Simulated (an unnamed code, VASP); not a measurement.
**Two plane-wave programs on K2Ca3Cl**

The input INCAR:

```
SYSTEM = K2Ca3Cl
  PREC = Accurate
  ENCUT = 520
  EDIFF = 1E-7
  ISMEAR = 0
  SIGMA = 0.1
  LREAL = .FALSE.
  LASPH = .TRUE.
  NELM = 100
  ALGO = Normal
  ISIF = 2
  LWAVE = .FALSE.
  LCHARG = .TRUE.
  GGA = PE
  LELF = .TRUE.
  LVHAR = .TRUE.
  NBANDS = 36
```

File KPOINTS:

```
regular mesh
0
G
  4 4 2
  0 0 0
```

File POSCAR:

```
K2Ca3Cl
1.0
    4.1889299100      0.0000000000      0.0000000000
    0.0000000000      4.1889299100      0.0000000000
    0.0000000000      0.0000000000      9.1805881200
K Ca Cl
2 3 1
Direct
    0.0000000000      0.5000000000      0.7340000300
    0.5000000000      0.0000000000      0.2659999700
    0.5000000000      0.5000000000      0.0000000000
    0.0000000000      0.5000000000      0.3820000000
    0.5000000000      0.0000000000      0.6180000000
    0.0000000000      0.0000000000      0.0000000000
```

Input for the unnamed code:

```yaml
crystal:
  lattice:
    - [4.18892991, 0.0, 0.0]
    - [0.0, 4.18892991, 0.0]
    - [0.0, 0.0, 9.18058812]
  atoms:
    - { symbol: K, position: [0.0, 0.5, 0.73400003] }
    - { symbol: K, position: [0.5, 0.0, 0.26599997] }
    - { symbol: Ca, position: [0.5, 0.5, 0.0] }
    - { symbol: Ca, position: [0.0, 0.5, 0.382] }
    - { symbol: Ca, position: [0.5, 0.0, 0.618] }
    - { symbol: Cl, position: [0.0, 0.0, 0.0] }
basis:
  ecutwfc: 420
kpoints:
  mp_grid: { grid: [4, 4, 2] }
hamiltonian:
  xc: pbe
scf:
  occupations: { method: gaussian, width: 0.1 }
  lower_state_search: "off"
output:
  forces: true
  stress: true
  eigenvalues: true
```

Change from the starting cell: species swapped into the Hf2CuSb3 type (P-4m2, No. 115).

Alike in both runs: task single point; functional PBE; k mesh 4 × 4 × 2; occupations gaussian, width 0.1 eV; no spin polarisation.

|  | VASP | unnamed code |
| --- | --- | --- |
| version | VASP 6.6.1 | unnamed code |
| potentials or method | VASP PAW PBE potentials, release 64 (K_sv, Ca_sv, Cl) | scalar-relativistic, plane waves, PAW |
| plane-wave cutoff (eV) | 520 | 420 |
| valence electrons in the cell | 55 | 55 |

|  | VASP | unnamed code | unnamed code less VASP |
| --- | --- | --- | --- |
| gap on the k mesh at the Fermi level (eV) | none | none | - |
| pressure (GPa) | 10.8 | 10.7 | -0.08 |
| traceless stress, the component that is largest in VASP (GPa) | 0.55 | 0.56 | +0.007 |
| rms of the force components (eV/Å) | 0.150 | 0.151 | +0.0007 |

Atom by atom the forces differ by 0.001 eV/Å (rms over components). A gap of «none» marks a metal or a gap that the smearing closes. The functional is the same, so the differences come from potentials, cutoffs and numerics.

The k mesh is coarse, so the values compare programs but aren't converged.

How long it took:

|  | unnamed code | VASP |
| --- | --- | --- |
| wall time | 9.4 s | not given |
| run on | 1 thread | 1 core |
| processor | Arm Neoverse N1 | Intel Xeon Platinum 8488C (Sapphire Rapids) |
| launch command | `dft run input.yaml --threads 1 --pin off --max-ram 2560MiB --backend cpu --events-out ev --progress --plain --runs-dir out` | `mpirun -np 1 vasp_std > vasp.out` |

Each run was timed once on a host shared with other jobs, which can slow it. A run may also have computed things that aren't shown. The unnamed code was a development build. These times show the scale of the cost.
